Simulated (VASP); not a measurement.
Runs of VASP 6.6.1 on Ga. The structure is that of space group Im-3m (No. 229), or close to it. The cells are those of the table. This isn't the form of Ga at room conditions, which is orthorhombic.

| task | cell | gap on the mesh (eV) | pressure (GPa) |
| --- | --- | --- | --- |
| single point | a = 2.507 Å, angles 109.5°, 1 atom | none | (a) |
| relaxation of cell and atoms | relaxed to 40 GPa from a = 2.693 Å, angles 109.5°, 1 atom | none | 40.0 |
| single point | a = 2.859 Å, angles 109.5°, 1 atom | none | 0.0 |
| single point | a = 2.669 Å, angles 109.5°, 1 atom | none | 20.0 |
| relaxation of cell and atoms | relaxed to 60 GPa from a = 2.693 Å, angles 109.5°, 1 atom | none | 60.0 |
| relaxation of cell and atoms | relaxed to 20 GPa from a = 2.693 Å, angles 109.5°, 1 atom | none | 20.0 |
| single point | a = 2.573 Å, angles 109.5°, 1 atom | none | 40.3 |
| relaxation of cell and atoms | relaxed from a = 2.693 Å, angles 109.5°, 1 atom | none | 0.0 |

Alike in all rows: level PBEsol; potentials or basis VASP PAW PBE potentials, release 64 (Ga_d); no spin polarisation; k mesh 11 × 11 × 11; cutoff (eV) 500; smearing fermi-dirac 0.1 eV.

**Question.** Fill in the values left out.

**Answer.** (a) 60.4.

Caveats: the PAW data sets were made with another functional, which shifts forces and pressure a little; the cell stands under pressure (at least some runs); the cell is relaxed towards a set pressure, so the run minimises the enthalpy, not the energy (at least some runs).

A k mesh can miss the band edges, and the runs leave out spin-orbit coupling on Ga.

A gap of «none» marks levels without a gap at the run's occupations.

Wall times: PBEsol single point (4 runs), 4.7 to 5.3 s each; PBEsol cell relaxation (4 runs), 11 to 45 s each. They ran on one MPI rank of Intel Xeon Platinum 8488C (Sapphire Rapids). Launch command: `mpirun -np 1 vasp_std > vasp.out`. Each time covers all that its run computed. The hosts were shared, so the times are rough.
